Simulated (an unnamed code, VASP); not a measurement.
## Rh in VASP and in the unnamed code

File INCAR:

```
PREC = Accurate
ENCUT = 520
EDIFF = 1E-7
ISMEAR = -1
SIGMA = 0.1
LREAL = False
LASPH = True
NELM = 100
ALGO = Normal
ISIF = 2
LWAVE = False
LCHARG = True
GGA = CA
LELF = True
LVHAR = True
NBANDS = 30
```

File KPOINTS:

```
regular mesh
0
Gamma
  10 10 14
```

The input POSCAR:

```
Rh
1.0
    4.3074256795      0.0000000000      0.0000000000
   -2.1537128398      3.7303400634      0.0000000000
    0.0000000000      0.0000000000      2.6402681850
Rh
3
Direct
    1.0000000000      1.0000000000      0.0000000000
    0.3333333333      0.6666666667      0.5000000000
    0.6666666667      0.3333333333      0.5000000000
```

Input for the unnamed code:

```yaml
crystal:
  lattice:
    - [4.3074256795, 0.0, 0.0]
    - [-2.1537128398, 3.7303400634, 0.0]
    - [0.0, 0.0, 2.640268185]
  atoms:
    - { symbol: Rh, position: [1.0, 1.0, 0.0] }
    - { symbol: Rh, position: [0.3333333333, 0.6666666667, 0.5] }
    - { symbol: Rh, position: [0.6666666667, 0.3333333333, 0.5] }
hamiltonian:
  xc: lda
  pseudopotentials:
    kind: paw
    paw:
      Rh: "pseudopotentials/Rh.paw"
basis:
  ecutwfc: 420
  fft_grid_basis: typed
kpoints:
  mp_grid: { grid: [10, 10, 14], shift: [0, 0, 0] }
magnetization:
  spin_polarized: false
scf:
  occupations: { method: fermi_dirac, width: 0.1 }
  lower_state_search: "off"
output:
  stress: true
```

Alike in both runs: task single point; functional LDA; k mesh 10 × 10 × 14; occupations fermi-dirac, width 0.1 eV; no spin polarisation.

```csv
,VASP,unnamed code
version,VASP 6.6.1,unnamed code
potentials or method,"VASP PAW LDA potentials, release 64 (Rh_pv), cutoff 520 eV","plane waves (420 eV) with PAW, scalar-relativistic"
valence electrons in the cell,45,51
```

```tsv
	VASP	unnamed code	unnamed code less VASP
pressure (GPa)	-9.7	-10.5	-0.78
traceless stress, the component that is largest in VASP (GPa)	0.04	0.16	+0.117
```

LDA's correlation is that of Perdew and Zunger in VASP and of Perdew and Wang (1992) in the unnamed code. VASP's potentials hold 45 valence electrons a cell and the unnamed code's 51, so a difference there can come from the potentials and not from the codes.

Time and hardware:

|  | VASP | unnamed code |
| --- | --- | --- |
| wall time | not given | 4.1 s |
| run on | 1 core | 2 threads |
| processor | Intel Xeon Platinum 8559C (Emerald Rapids) | AMD EPYC 7R43 (Zen 3) |
| launch command | `mpirun -np 1 vasp_std > vasp.out` | not recorded |

Each time is that of a single run on a shared host, so it is rough. A run may also have computed things that aren't shown. The unnamed code was a development build.
